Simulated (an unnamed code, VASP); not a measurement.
# Two plane-wave programs on PbS

```
CELL_PARAMETERS angstrom
-2.96713 -2.96713 0.00000
2.96713 -2.96713 0.00000
-1.18685 -1.18685 11.86853
ATOMIC_POSITIONS crystal
Pb 0.45000 0.50000 0.12500
Pb 0.85000 0.00000 0.37500
Pb 0.25000 0.50000 0.62500
Pb 0.65000 0.00000 0.87500
S 0.95000 0.00000 0.12500
S 0.35000 0.50000 0.37500
S 0.75000 0.00000 0.62500
S 0.15000 0.50000 0.87500
```

Alike in both runs: task single point; functional PBE; dispersion D3(BJ); k mesh 8 × 8 × 3; occupations gaussian, width 0.03 eV; no spin polarisation.

|  | VASP | unnamed code |
| --- | --- | --- |
| version | VASP 6.6.1 | unnamed code |
| potentials or method | VASP PAW PBE potentials, release 64 (Pb_d, S) | scalar-relativistic, plane waves, PAW |
| plane-wave cutoff (eV) | 520 | 420 |
| valence electrons in the cell | 80 | 80 |

```tsv
	VASP	unnamed code	unnamed code less VASP
gap on the k mesh at the Fermi level (eV)	0.63	0.63	+0.001
least direct gap on the mesh (eV)	0.70	0.71	+0.001
pressure (GPa)	-1.1	-1.0	+0.07
traceless stress, the component that is largest in VASP (GPa)	-0.84	-0.84	+0.002
rms of the force components (eV/Å)	0.203	0.203	-0.0001
```

Atom by atom the forces differ by 0.001 eV/Å (rms over components).

Neither program's run includes spin-orbit coupling.

How long it took:

- unnamed code: 17 s of wall time on 2 threads of an Intel Xeon at 2.8 GHz (Skylake/Cascade Lake), started by `dft run input.yaml --threads 2 --pin off --max-ram 5120MiB --backend cpu --events-out ev --progress --plain --runs-dir out`.

Each time is that of a single run on a shared host, so it is rough. A time includes anything else that the run computed. The unnamed code was a development build. These times show the scale of the cost.
